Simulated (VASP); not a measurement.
**Al2O3: single point with r2SCAN**

**What was measured.**

“Multi-petahertz electron interference in Cr:Al2O3 solid-state material”, 2018, pmc:5906618 quotes, for a bulk crystal of Al2O3: band gap 8.7 eV (optical).

Al2O3:

```xyz
10
Lattice="2.3794 1.3738 4.3316 -2.3794 1.3738 4.3316 0.0000 -2.7475 4.3316" Properties=species:S:1:pos:R:3 pbc="T T T"
Al    0.0000    0.0000    4.5731
Al    0.0000    0.0000    1.9244
Al    0.0000    0.0000    8.4219
Al    0.0000    0.0000   11.0705
O    -0.9215    1.3738    7.5804
O    -0.7290   -1.4849    7.5804
O     1.6504    0.1111    7.5804
O     0.9215   -1.3738    5.4146
O     0.7290    1.4849    5.4146
O    -1.6504   -0.1111    5.4146
```

```json
{
 "Program": "VASP 6.6.1",
 "Task": "single point",
 "Functional": "r2SCAN",
 "Potentials or basis": "VASP PAW PBE potentials, release 64 (Al, O)",
 "Cutoff": "520 eV",
 "k mesh": "5 × 5 × 5",
 "Occupations": "gaussian, width 0.01 eV",
 "Spin": "no spin polarisation"
}
```

```json
{
  "Pressure": "-0.5 GPa",
  "Largest force": "0.019 eV/Å",
  "Band gap on the k mesh": "7.16 eV"
}
```

Forces in eV/Å, atoms in the order of the input:
```
Al   0.000  0.000 -0.019
Al   0.000  0.000  0.019
Al   0.000  0.000  0.019
Al   0.000  0.000 -0.019
O   -0.013  0.000  0.000
O    0.006 -0.011  0.000
O    0.006  0.011  0.000
O    0.013  0.000  0.000
O   -0.006  0.011  0.000
O   -0.006 -0.011  0.000
```

Stress tensor (GPa, compression positive):
```
-0.46  0.00  0.00
 0.00 -0.46  0.00
 0.00  0.00 -0.54
```

Levels at points of the mesh, in eV from the valence-band top:
| k point | band 22 | band 23 | band 24 | band 25 | band 26 | band 27 |
| --- | --- | --- | --- | --- | --- | --- |
| (0.00, 0.00, 0.00) | -0.05 | -0.05 | 0.00 | 7.16 | 10.12 | 11.95 |

Wall time 2.1 min on 1 thread of Intel(R) Xeon(R) 6975P-C (Granite Rapids), on a shared host, peak memory 0.26 GiB.

Against the measured gap of Al2O3, 8.7 eV (optical; quoted in “Multi-petahertz electron interference in Cr:Al2O3 solid-state material”, 2018, pmc:5906618), the calculated 7.16 eV is off by -1.54 eV. The value is that of r2SCAN, without temperature or zero-point motion.

Caveat: the PAW data sets were made with another functional, which shifts forces and pressure a little.
